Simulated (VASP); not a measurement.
# ZnSe7 in VASP: a series of runs, part 2 of 2

VASP 6.6.1. The steps go on from the part before.

### Step 4. Single point, PBE

This run uses another cell than the first one, of 22.12 Å³/atom.

The input, INCAR:

```
SYSTEM = ZnSe7
PREC = Accurate ; ENCUT = 500
EDIFF = 1E-6 ; ISMEAR = 0
SIGMA = 0.2 ; LREAL = .False.
LASPH = .True. ; NELM = 120
ALGO = Normal ; ISIF = 2
LWAVE = .False. ; LCHARG = .True.
GGA = PE ; LELF = .True.
LVHAR = .True. ; NBANDS = 37
GGA_COMPAT = .False.
```

The input, KPOINTS:

```
Automatic mesh
0
Gamma
  3 3 3
  0 0 0
```

The input, POSCAR:

```
ZnSe7
1.0
    3.9807861129      2.2983079339      3.2230030221
   -3.9807861129      2.2983079339      3.2230030221
    0.0000000000     -4.5966158677      3.2230030221
Zn Se
1 7
Direct
    0.5000000000      0.5000000000      0.5000000000
    0.5000000000      0.5000000000      0.0000000000
    0.0000000000      0.5000000000      0.5000000000
    0.5000000000      0.0000000000      0.5000000000
    0.0000000000      0.0000000000      0.5000000000
    0.5000000000      0.0000000000      0.0000000000
    0.0000000000      0.5000000000      0.0000000000
    0.0000000000      0.0000000000      0.0000000000
```

Potentials or basis: VASP PAW PBE potentials, release 64 (Zn, Se).

The run is started by

```console
$ cat potpaw_PBE.64/Zn/POTCAR potpaw_PBE.64/Se/POTCAR > POTCAR
$ mpirun -np 1 vasp_std > vasp.out
```

OUTCAR:

```text
SYSTEM = ZnSe7
   PREC = Accurate
   ENCUT = 500
   EDIFF = 1E-6
   ISMEAR = 0
   LREAL = .False.
   LASPH = .True.
   NELM = 120
   ISIF = 2
   GGA = PE

 ion  position               nearest neighbor table
   1  0.500  0.500  0.500-   2 2.81   2 2.81   4 2.81   3 2.81   4 2.81   3 2.81
   2  0.500  0.500  0.000-   1 2.81   1 2.81
   3  0.000  0.500  0.500-   1 2.81   1 2.81
   4  0.500  0.000  0.500-   1 2.81   1 2.81
   5  0.000  0.000  0.500-
   6  0.500  0.000  0.000-
   7  0.000  0.500  0.000-
   8  0.000  0.000  0.000-

  LATTYP: Found a trigonal (rhomboedric) cell.
 ALAT       =     5.6139670391
 COS(alpha) =    -0.0056062549

  Lattice vectors:

 A1 = (   3.9807861129,   2.2983079339,   3.2230030221)
 A2 = (  -3.9807861129,   2.2983079339,   3.2230030221)
 A3 = (   0.0000000000,  -4.5966158677,   3.2230030221)

Analysis of symmetry for initial positions (statically):
=====================================================================
 Subroutine PRICEL returns:
 Original cell was already a primitive cell.
[... 168 lines left out ...]
 fundamental gap:      0.0977772636
 Fermi energy:         4.4701974581

 k-point     1 :       0.0000    0.0000    0.0000
  band No.  band energies     occupation
      1     -11.4950      2.00000
      2      -9.5909      2.00000
      3      -9.5909      2.00000
      4      -8.7358      2.00000
      5      -7.4557      2.00000
      6      -7.4557      2.00000
[... 229 lines left out ...]
     36       8.9148      0.00000
     37      10.1505      0.00000

------------------------ aborting loop because EDIFF is reached ----------------------------------------

  FORCE on cell =-STRESS in cart. coord.  units (eV):
  Direction    XX          YY          ZZ          XY          YZ          ZX
  --------------------------------------------------------------------------------------
  -------------------------------------------------------------------------------------
  Total       -0.4036037     -0.4036037     -0.1538910      0.0000000     -0.0000000      0.0000000
  in kB       -3.6549104     -3.6549104     -1.3935894      0.0000000     -0.0000000      0.0000000
  external PRESSURE =      -2.9011367 kB  Pullay stress =       0.0000000 kB

 VOLUME and BASIS-vectors are now :
 -----------------------------------------------------------------------------
  energy-cutoff  :      500.00
  volume of cell :      176.92
      direct lattice vectors                 reciprocal lattice vectors
     3.980786113  2.298307934  3.223003022     0.125603332  0.072517118  0.103423215
    -3.980786113  2.298307934  3.223003022    -0.125603332  0.072517118  0.103423215
     0.000000000 -4.596615868  3.223003022     0.000000000 -0.145034235  0.103423215

 POSITION                                       TOTAL-FORCE (eV/Angst)
 -----------------------------------------------------------------------------------
      0.00000      0.00000      4.83450        -0.000000      0.000000     -0.000000
      0.00000      2.29831      3.22300         0.000000     -0.000000      0.000000
     -1.99039     -1.14915      3.22300         0.000000     -0.000000      0.000000
      1.99039     -1.14915      3.22300         0.000000     -0.000000     -0.000000
      0.00000     -2.29831      1.61150         0.000000     -0.000000     -0.000000
      1.99039      1.14915      1.61150         0.000000     -0.000000      0.000000
     -1.99039      1.14915      1.61150         0.000000     -0.000000      0.000000
      0.00000      0.00000      0.00000         0.000000     -0.000000      0.000000
 -----------------------------------------------------------------------------------
    total drift:                                0.000000      0.000000     -0.000000

  FREE ENERGIE OF THE ION-ELECTRON SYSTEM (eV)
  ---------------------------------------------------
  free  energy   TOTEN  =       -24.1746217677 eV

  energy  without entropy=      -23.9922579994  energy(sigma->0) =      -24.08343988
```

OSZICAR:

```text
N       E                     dE             d eps       ncg     rms          rms(c)
DAV:   1     0.359095613320E+03    0.35910E+03   -0.22401E+04   444   0.134E+03
DAV:   2     0.165606084499E+02   -0.34254E+03   -0.32691E+03   492   0.287E+02
DAV:   3    -0.231376648562E+02   -0.39698E+02   -0.38670E+02   560   0.100E+02
DAV:   4    -0.244034155465E+02   -0.12658E+01   -0.12313E+01   520   0.177E+01
DAV:   5    -0.244215592331E+02   -0.18144E-01   -0.18109E-01   526   0.209E+00    0.930E+00
DAV:   6    -0.241935959418E+02    0.22796E+00   -0.62217E-01   574   0.156E+01    0.584E+00
DAV:   7    -0.241764685714E+02    0.17127E-01   -0.33441E-01   507   0.285E+00    0.164E+00
DAV:   8    -0.241748357717E+02    0.16328E-02   -0.57143E-02   484   0.105E+00    0.293E-01
DAV:   9    -0.241745753366E+02    0.26044E-03   -0.41656E-03   526   0.320E-01    0.142E-01
DAV:  10    -0.241745747237E+02    0.61292E-06   -0.10500E-03   497   0.170E-01    0.421E-02
DAV:  11    -0.241746072097E+02   -0.32486E-04   -0.11534E-04   521   0.468E-02    0.243E-02
DAV:  12    -0.241746208215E+02   -0.13612E-04   -0.22410E-05   484   0.225E-02    0.511E-03
DAV:  13    -0.241746217677E+02   -0.94621E-06   -0.28565E-06   386   0.860E-03
   1 F= -.24174622E+02 E0= -.24083440E+02  d E =-.182364E+00
```

Run time: 67 s. Hardware: 1 thread of Intel Xeon 8481C, shared host; peak memory 0.26 GiB.

What came out:

```yaml
Free_energy: -24.1746 eV
Pressure: -0.3 GPa
Band_gap_on_the_k_mesh: zero (bands 27 and 28 overlap by 1.94 eV)
```

Stress tensor (GPa, compression positive):
```
-0.37  0.00  0.00
 0.00 -0.37  0.00
 0.00  0.00 -0.14
```

Levels at points of the mesh, in eV from the Fermi level:
```csv
k point,band 25,band 26,band 27,band 28,band 29,band 30
"(0.00, 0.00, 0.00)",-1.74,1.73,1.77,1.77,2.92,2.92
```

Caveat: the k points lie up to 0.37 Å⁻¹ apart, too coarse for converged energies and pressures of a metal.

### Step 5. Single point, PBE

This run uses another cell than the first one, of 21.86 Å³/atom.

The input, INCAR:

```
SYSTEM = ZnSe7
  PREC = Accurate
  ENCUT = 500
  EDIFF = 1E-6
  ISMEAR = 0
  SIGMA = 0.2
  LREAL = .FALSE.
  LASPH = .TRUE.
  NELM = 120
  ALGO = Normal
  ISIF = 2
  LWAVE = .FALSE.
  LCHARG = .FALSE.
  GGA = PE
  NBANDS = 37
  GGA_COMPAT = .FALSE.
```

The input, KPOINTS:

```
regular mesh
0
G
  4 4 4
  0 0 0
```

The input, POSCAR:

```
ZnSe7
1.0
    5.5923253867      0.0000000000      0.0000000000
    0.0000000000      5.5923253867      0.0000000000
    0.0000000000      0.0000000000      5.5923253867
Zn Se
1 7
Direct
    0.5000000000      0.5000000000      0.5000000000
    0.0000000000      0.5000000000      0.5000000000
    0.5000000000      0.0000000000      0.5000000000
    0.5000000000      0.5000000000      0.0000000000
    1.0000000000      0.0000000000      0.0000000000
    0.5000000000      0.0000000000      0.0000000000
    0.0000000000      0.5000000000      0.0000000000
    1.0000000000      0.0000000000      0.5000000000
```

The run is started by

```console
$ cat potpaw_PBE.64/Zn/POTCAR potpaw_PBE.64/Se/POTCAR > POTCAR
$ mpirun -np 1 vasp_std > vasp.out
```

Wall time 68 s (1 thread of Intel Xeon 8481C, shared host); peak memory 0.28 GiB.

Results (log left out):

```yaml
Free_energy: -25.4026 eV
Pressure: 0.3 GPa
Band_gap_on_the_k_mesh: zero (bands 27 and 28 overlap by 3.76 eV)
```

Levels at points of the mesh, in eV from the Fermi level:
| k point | band 24 | band 25 | band 26 | band 27 | band 28 | band 29 | band 30 | band 31 |
| --- | --- | --- | --- | --- | --- | --- | --- | --- |
| (0.00, 0.00, 0.00) | -2.55 | -1.75 | 1.72 | 1.72 | 1.72 | 2.86 | 2.86 | 2.86 |
| (0.50, 0.00, 0.00) | -1.93 | -1.86 | -0.85 | -0.83 | 1.77 | 2.04 | 2.04 | 2.64 |
| (0.50, 0.50, 0.00) | -2.28 | -2.06 | -1.33 | -1.12 | -1.12 | -0.88 | -0.86 | 2.68 |
| (0.50, 0.50, 0.50) | -2.24 | -2.14 | -2.14 | -2.14 | -2.05 | -1.91 | -1.91 | -1.91 |

### Step 6. Summary

| cell | k mesh | gap on the mesh (eV) | pressure (GPa) |
| --- | --- | --- | --- |
| a = 7.767 Å, 8 atoms, atomic positions A | 3 × 3 × 3 | none | 0.0 |
| a = 5.584 Å, 8 atoms, atomic positions B | 3 × 3 × 3 | none | 0.8 |
| a = 5.614 Å, angles 90.3°, 8 atoms, atomic positions B | 3 × 3 × 3 | none | -0.3 |
| a = 5.592 Å, 8 atoms, atomic positions B | 4 × 4 × 4 | none | 0.3 |

Alike in all rows: task single point; level PBE; potentials or basis VASP PAW PBE potentials, release 64 (Zn, Se); no spin polarisation; cutoff (eV) 500; smearing gaussian 0.2 eV.

Caveats: some runs use coarse meshes; semilocal functionals underestimate gaps, and a narrow one can read as zero (at least some runs).

Total energies depend on the potentials used, so only differences within one code and one set of settings carry meaning.

The gap in the log of VASP goes by the Fermi energy; the results here count the filled bands.